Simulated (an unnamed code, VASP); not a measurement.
# Zr3O in VASP and in the unnamed code

```
CELL_PARAMETERS angstrom
5.64603 0.00000 0.00000
-2.82301 4.88961 0.00000
0.00000 0.00000 5.04360
ATOMIC_POSITIONS crystal
Zr 0.35290 0.00000 0.00000
Zr 0.35290 0.35290 0.50000
Zr 0.00000 0.35290 0.00000
Zr 0.64710 0.00000 0.50000
Zr 0.64710 0.64710 0.00000
Zr 0.00000 0.64710 0.50000
O 0.33333 0.66667 0.25000
O 0.66667 0.33333 0.75000
```

Alike in both runs: task single point; functional PBEsol; k mesh 9 × 9 × 8; occupations gaussian, width 0.15 eV; no spin polarisation.

|  | VASP | unnamed code |
| --- | --- | --- |
| version | VASP 6.6.1 | unnamed code |
| potentials or method | VASP PAW PBE potentials, release 64 (Zr_sv, O) | scalar-relativistic, plane waves, PAW |
| plane-wave cutoff (eV) | 520 | 520 |
| valence electrons in the cell | 84 | 84 |

```tsv
	VASP	unnamed code	unnamed code less VASP
gap on the k mesh at the Fermi level (eV)	none	none	-
pressure (GPa)	2.8	2.7	-0.17
traceless stress, the component that is largest in VASP (GPa)	2.91	2.89	-0.019
rms of the force components (eV/Å)	0.466	0.458	-0.0075
```

VASP's potentials were made for PBE, not for PBEsol, and the unnamed code warns of the same on its side. Atom by atom the forces differ by 0.008 eV/Å (rms over components). A gap of «none» marks a metal or a gap that the smearing closes. With one functional, cell and mesh, what is left measures potentials, basis and numerics.

Cost of the runs:

- unnamed code: 9.5 s of wall time on 4 threads of an Intel Xeon Platinum 8375C (Ice Lake), started by `dft run input.yaml --threads 4 --pin off --max-ram 8192MiB --backend cpu --events-out ev --progress --plain --runs-dir out`.

Each time is that of a single run on a shared host, so it is rough. A time includes anything else that the run computed. The unnamed code was a development build.
